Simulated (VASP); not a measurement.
A run of VASP 6.6.1 is set up as follows.

File INCAR:

```
PREC = Accurate ; ENCUT = 600
EDIFF = 1E-6 ; ISMEAR = -1
SIGMA = 0.05 ; LREAL = F
LASPH = T ; NELM = 200
ALGO = Normal ; ISIF = 2
LWAVE = F ; LCHARG = F
GGA = PS ; NBANDS = 17
GGA_COMPAT = F ; LMAXMIX = 6
```

KPOINTS

```
Automatic mesh
0
Gamma
  12 12 12
```

POSCAR

```
Er
1.0
   -2.0417865393      2.0417865393      2.0417865393
    2.0417865393     -2.0417865393      2.0417865393
    2.0417865393      2.0417865393     -2.0417865393
Er
1
Direct
    0.0000000000      0.0000000000      0.0000000000
```

Potentials or basis: VASP PAW PBE potentials, release 64 (Er).

Command:

```sh
$ cat potpaw_PBE.64/Er/POTCAR > POTCAR
$ mpirun -np 1 vasp_std > vasp.out
```

**Question.** Predict the pressure.

**Answer.** -3.6 GPa.

**Question.** What does it give for the band gap on the k mesh?

**Answer.** Zero (bands 11 and 12 overlap by 0.05 eV).

Caveat: the cell stands under tension; the PAW data sets were made with another functional, which shifts forces and pressure a little; spin-orbit coupling is left out, which moves the levels of the heavy elements; semilocal functionals describe open f shells poorly, which spoils levels, moments and volumes. Spin polarisation is off, so any magnetic state and its effect on volume and gap are missing.

Timing: the PBEsol single point behind this took 1.7 min of wall time on one MPI rank of Intel Xeon 8481C. The host was shared, so the time is rough.
